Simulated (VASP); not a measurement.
# CuPb (P-6m2) in VASP: single point with PBE

Aim: the single point of CuPb with PBE.

Everything below comes from runs of VASP 6.6.1. Logs are shortened: lines on timing, memory, paths and dates and some standing lists are left out, and cuts for length are marked.

### Step 1. The cell of the first run

The structure is hexagonal, space group P-6m2 (No. 187). The conventional cell has a = 3.584 Å, b = 3.584 Å, c = 3.496 Å, α = 90.00°, β = 90.00°, γ = 120.00°. Cu (site symmetry -6m2) has 6 Pb at 2.71 Å and 8 Cu at 3.50 to 3.58 Å within 3.6 Å. Pb (site symmetry -6m2) has 6 Cu at 2.71 Å and 8 Pb at 3.50 to 3.58 Å within 3.6 Å.

### Step 2. Single point, PBE (19.44 Å³/atom)

INCAR reads:

```
SYSTEM = CuPb
ALGO = Normal ; EDIFF = 1E-6
ENCUT = 600 ; GGA = PE
GGA_COMPAT = .False. ; ISIF = 2
ISMEAR = -1 ; LASPH = .True.
LCHARG = .False. ; LREAL = .False.
LWAVE = .False. ; NBANDS = 20
NELM = 120 ; PREC = Accurate
SIGMA = 0.05
```

KPOINTS reads:

```
k-points
0
Gamma
  9 9 8
  0 0 0
```

POSCAR reads:

```
CuPb
1.0
    3.5836208700      0.0000000000      0.0000000000
   -1.7918104350      3.1035067160      0.0000000000
    0.0000000000      0.0000000000      3.4963555019
Cu Pb
1 1
Direct
    0.3333333300      0.6666666700      0.0000000000
    0.6666666700      0.3333333300      0.5000000000
```

Potentials or basis: VASP PAW PBE potentials, release 64 (Cu, Pb_d).

The run is started by

```bash
$ cat potpaw_PBE.64/Cu/POTCAR potpaw_PBE.64/Pb_d/POTCAR > POTCAR
$ mpirun -np 1 vasp_std > vasp.out
```

OUTCAR:

```text
SYSTEM = CuPb
   EDIFF = 1E-6
   ENCUT = 600
   GGA = PE
   ISIF = 2
   ISMEAR = -1
   LASPH = .True.
   LREAL = .False.
   NELM = 120
   PREC = Accurate

 ion  position               nearest neighbor table
   1  0.333  0.667  0.000-   2 2.71   2 2.71   2 2.71   2 2.71   2 2.71   2 2.71
   2  0.667  0.333  0.500-   1 2.71   1 2.71   1 2.71   1 2.71   1 2.71   1 2.71

  LATTYP: Found a hexagonal cell.
 ALAT       =     3.5836208700
 C/A-ratio  =     0.9756488280

  Lattice vectors:

 A1 = (   3.5836208700,   0.0000000000,   0.0000000000)
 A2 = (  -1.7918104350,   3.1035067160,   0.0000000000)
 A3 = (   0.0000000000,   0.0000000000,   3.4963555019)

Analysis of symmetry for initial positions (statically):
=====================================================================
 Subroutine PRICEL returns:
 Original cell was already a primitive cell.

 Routine SETGRP: Setting up the symmetry group for a
 hexagonal supercell.

 Subroutine GETGRP returns: Found 12 space group operations
 (whereof 12 operations were pure point group operations)
 out of a pool of 24 trial point group operations.

The static configuration has the point symmetry D_3h.

Analysis of symmetry for dynamics (positions and initial velocities):
=====================================================================
 Subroutine PRICEL returns:
 Original cell was already a primitive cell.

 Routine SETGRP: Setting up the symmetry group for a
 hexagonal supercell.

 Subroutine GETGRP returns: Found 12 space group operations
 (whereof 12 operations were pure point group operations)
 out of a pool of 24 trial point group operations.

The dynamic configuration has the point symmetry D_3h.

 Subroutine INISYM returns: Found 12 space group operations
 (whereof 12 operations are pure point group operations),
 and found     1 'primitive' translations

----------------------------------------------------------------------------------------

                                     Primitive cell

  volume of cell :      38.8857

  direct lattice vectors                    reciprocal lattice vectors
     3.583620870  0.000000000  0.000000000     0.279047376  0.161108077  0.000000000
    -1.791810435  3.103506716  0.000000000     0.000000000  0.322216155  0.000000000
     0.000000000  0.000000000  3.496355502     0.000000000  0.000000000  0.286012106

  length of vectors
     3.583620870  3.583620874  3.496355502     0.322216155  0.322216155  0.286012106

  position of ions in fractional coordinates (direct lattice)
     0.333333330  0.666666670  0.000000000
     0.666666670  0.333333330  0.500000000

  ion indices of the primitive-cell ions
   primitive index   ion index
                 1           1
                 2           2

----------------------------------------------------------------------------------------

 KPOINTS: k-points

Automatic generation of k-mesh.
 Grid dimensions read from file:
 generate k-points for:    9    9    8

 Generating k-lattice:

  Cartesian coordinates                     Fractional coordinates (reciprocal lattice)
     0.031005264  0.017900897  0.000000000     0.111111111  0.000000000  0.000000000
     0.000000000  0.035801795  0.000000000     0.000000000  0.111111111  0.000000000
     0.000000000  0.000000000  0.035751513     0.000000000  0.000000000  0.125000000

  Length of vectors
     0.035801795  0.035801795  0.035751513

  Shift w.r.t. Gamma in fractional coordinates (k-lattice)
     0.000000000  0.000000000  0.000000000

 Subroutine IBZKPT returns following result:
 ===========================================

 Found     60 irreducible k-points:

 Following reciprocal coordinates:
            Coordinates               Weight
  0.000000  0.000000  0.000000      1.000000
  0.111111  0.000000  0.000000      6.000000
  0.222222  0.000000  0.000000      6.000000
  0.333333  0.000000  0.000000      6.000000
  0.444444  0.000000  0.000000      6.000000
  0.111111  0.111111  0.000000      6.000000
[... 16 lines left out ...]
  0.333333  0.222222  0.125000     24.000000
  0.333333  0.333333  0.125000      4.000000
 [... further k-points ...]
   k-points           NKPTS =     60   k-points in BZ     NKDIM =     60   number of bands    NBANDS=     20
   number of dos      NEDOS =    301   number of ions     NIONS =      2
   total plane-waves  NPLWV =  25200
   dimension x,y,z NGX =    30 NGY =   30 NGZ =   28
   dimension x,y,z NGXF=    60 NGYF=   60 NGZF=   56
   ions per type =               1   1
   NGX,Y,Z   is equivalent  to a cutoff of  13.92, 13.92, 13.31 a.u.
   NGXF,Y,Z  is equivalent  to a cutoff of  27.83, 27.83, 26.63 a.u.
 SYSTEM =  CuPb
   PREC   = accura    normal or accurate (medium, high low for compatibility)
   ISTART =      0    job   : 0-new  1-cont  2-samecut
   ICHARG =      2    charge: 1-file 2-atom 10-const
   ISPIN  =      1    spin polarized calculation?
   LNONCOLLINEAR =      F non collinear calculations
   LSORBIT =      F    spin-orbit coupling
   LASPH  =      T    aspherical Exc in radial PAW
   ENCUT  =  600.0 eV  44.10 Ry    6.64 a.u.   7.16  7.16  6.98*2*pi/ulx,y,z
   NELM   =    120;   NELMIN=  2; NELMDL= -5     # of ELM steps
   EDIFF  = 0.1E-05   stopping-criterion for ELM
   LREAL  =      F    real-space projection
   EDIFFG = 0.1E-04   stopping-criterion for IOM
   NSW    =      0    number of steps for IOM
   IBRION =     -1    ionic relax: 0-MD 1-quasi-New 2-CG
   NFREE  =      0    steps in history (QN), initial steepest desc. (CG)
   ISIF   =      2    stress and relaxation
   ISYM   =      2    0-nonsym 1-usesym 2-fastsym
   POTIM  = 0.5000    time-step for ionic-motion
   TEBEG  =    0.0;   TEEND  =   0.0 temperature during run
   PSTRESS=    0.0 pullay stress
   NELECT =      25.0000    total number of electrons
   NUPDOWN=      -1.0000    fix difference up-down
   EMIN   =  10.00;   EMAX   =-10.00  energy-range for DOS
   EFERMI =   0.00;   METHOD = LEGACY
   ISMEAR =    -1;   SIGMA  =   0.05  broadening in eV -4-tet -1-fermi 0-gaus
   EFERMI_NEDOS =   21; number of points for ismear=-14 and -15
   IALGO  =     38    algorithm
   IMIX   =      4    mixing-type and parameters
     AMIX     =   0.40;   BMIX     =  1.00
     AMIX_MAG =   1.60;   BMIX_MAG =  1.00
  volume/ion in A,a.u.               =      19.44       131.21
  Fermi-wavevector in a.u.,A,eV,Ry     =   1.412943  2.670076 27.162789  1.996409
  Thomas-Fermi vector in A             =   2.534640
   LORBIT       =      0    0 simple, 1 ext, 2 COOP (PROOUT), +10 PAW based schemes
   GGA     = PE    functional components
   LHFCALC =     F    Hartree Fock is set to
   AEXX    =    0.0000 exact exchange contribution
   IVDW    =     0    specifies the selected vdW correction
   LEPSILON=     F    determine dielectric tensor
   LRPA    =     F    only Hartree local field effects (RPA)
 non-spin polarized calculation
  energy-cutoff  :      600.00
  volume of cell :       38.89
 maximum number of plane-waves:      1314
 NGX is ok and might be reduce to    30

 number of electron      25.0000012 magnetization

 Free energy of the ion-electron system (eV)
  ---------------------------------------------------
  ext. energy  EPLUGINS =         0.00000000
  ---------------------------------------------------
  free energy    TOTEN  =        -6.40013278 eV

  energy without entropy =       -6.39429826  energy(sigma->0) =       -6.39721552

 E-fermi :   8.4543     XC(G=0): -11.3055

 val. band max:        8.3334259664   @ k =   0.4444   0.1111   0.1250
 cond. band min:       8.5354886515   @ k =   0.1111   0.1111   0.1250
 fundamental gap:      0.2020626851
 Fermi energy:         8.4543257411

 k-point     1 :       0.0000    0.0000    0.0000
  band No.  band energies     occupation
      1      -8.8386      2.00000
      2      -8.6962      2.00000
      3      -8.6962      2.00000
      4      -8.5511      2.00000
      5      -8.5511      2.00000
      6      -3.7489      2.00000
[... 12 lines left out ...]
     19      17.1319      0.00000
     20      24.8364      0.00000

 k-point     2 :       0.1111    0.0000    0.0000
  band No.  band energies     occupation
      1      -8.8260      2.00000
      2      -8.7019      2.00000
      3      -8.6709      2.00000
      4      -8.5631      2.00000
      5      -8.5550      2.00000
      6      -3.5533      2.00000
[... 12 lines left out ...]
     19      19.5154      0.00000
     20      23.5671      0.00000

 k-point     3 :       0.2222    0.0000    0.0000
  band No.  band energies     occupation
      1      -8.8060      2.00000
      2      -8.7064      2.00000
      3      -8.6062      2.00000
      4      -8.5933      2.00000
      5      -8.5648      2.00000
      6      -2.9742      2.00000
[... 12 lines left out ...]
     19      21.2859      0.00000
     20      21.3310      0.00000

 k-point     4 :       0.3333    0.0000    0.0000
  band No.  band energies     occupation
      1      -8.8102      2.00000
      2      -8.6875      2.00000
      3      -8.6274      2.00000
      4      -8.5759      2.00000
      5      -8.5311      2.00000
      6      -2.0665      2.00000
[... 12 lines left out ...]
     19      21.7781      0.00000
     20      22.4873      0.00000

 k-point     5 :       0.4444    0.0000    0.0000
  band No.  band energies     occupation
      1      -8.8233      2.00000
      2      -8.6663      2.00000
      3      -8.6495      2.00000
      4      -8.5832      2.00000
      5      -8.4813      2.00000
      6      -1.1128      2.00000
[... 12 lines left out ...]
     19      21.6252      0.00000
     20      22.1733      0.00000
[... 353 lines left out ...]
      6      -0.6872      2.00000
[... 12 lines left out ...]
     19      20.2746      0.00000
     20      22.2932      0.00000

 k-point    22 :       0.2222    0.2222    0.1250
  band No.  band energies     occupation
      1      -8.7139      2.00000
      2      -8.6951      2.00000
      3      -8.6514      2.00000
      4      -8.6070      2.00000
      5      -8.5336      2.00000
      6      -1.4083      2.00000
[... 12 lines left out ...]
     19      19.1695      0.00000
     20      22.0567      0.00000

 k-point    23 :       0.3333    0.2222    0.1250
  band No.  band energies     occupation
      1      -8.7135      2.00000
      2      -8.6615      2.00000
      3      -8.6472      2.00000
      4      -8.6203      2.00000
      5      -8.5375      2.00000
      6      -0.6145      2.00000
[... 12 lines left out ...]
     19      20.7602      0.00000
     20      21.2837      0.00000

 k-point    24 :       0.3333    0.3333    0.1250
  band No.  band energies     occupation
      1      -8.6690      2.00000
      2      -8.6504      2.00000
      3      -8.6471      2.00000
      4      -8.6195      2.00000
      5      -8.5875      2.00000
      6      -0.3144      2.00000
[... 12 lines left out ...]
     19      20.8872      0.00000
     20      21.0988      0.00000

 [... further k-points ...]

------------------------ aborting loop because EDIFF is reached ----------------------------------------

  FORCE on cell =-STRESS in cart. coord.  units (eV):
  Direction    XX          YY          ZZ          XY          YZ          ZX
  --------------------------------------------------------------------------------------
  -------------------------------------------------------------------------------------
  Total        2.6707139      2.6707140      3.4722202     -0.0000000      0.0000000      0.0000000
  in kB      110.0392509    110.0392512    143.0630604     -0.0000000      0.0000000      0.0000000
  external PRESSURE =     121.0471875 kB  Pullay stress =       0.0000000 kB

 VOLUME and BASIS-vectors are now :
 -----------------------------------------------------------------------------
  energy-cutoff  :      600.00
  volume of cell :       38.89
      direct lattice vectors                 reciprocal lattice vectors
     3.583620870  0.000000000  0.000000000     0.279047376  0.161108077  0.000000000
    -1.791810435  3.103506716  0.000000000     0.000000000  0.322216155  0.000000000
     0.000000000  0.000000000  3.496355502     0.000000000  0.000000000  0.286012106

 POSITION                                       TOTAL-FORCE (eV/Angst)
 -----------------------------------------------------------------------------------
     -0.00000      2.06900      0.00000        -0.000000      0.000000      0.000000
      1.79181      1.03450      1.74818         0.000000      0.000000      0.000000
 -----------------------------------------------------------------------------------
    total drift:                               -0.000008      0.000005      0.000000

  FREE ENERGIE OF THE ION-ELECTRON SYSTEM (eV)
  ---------------------------------------------------
  free  energy   TOTEN  =        -6.4001327755 eV

  energy  without entropy=       -6.3942982640  energy(sigma->0) =       -6.39721552
```

Wall time 53 s (1 thread of Intel Xeon 8481C, shared host); peak memory 0.2 GiB.

Results:

```
Free energy            : -6.4001 eV
Pressure               : 12.1 GPa
Band gap on the k mesh : zero (an odd number of electrons rules out a gap without spin polarisation)
```

Caveat: the cell stands under pressure; spin-orbit coupling is left out, which moves the levels of the heavy elements.

The gap in the log of VASP goes by the Fermi energy; the results here count the filled bands.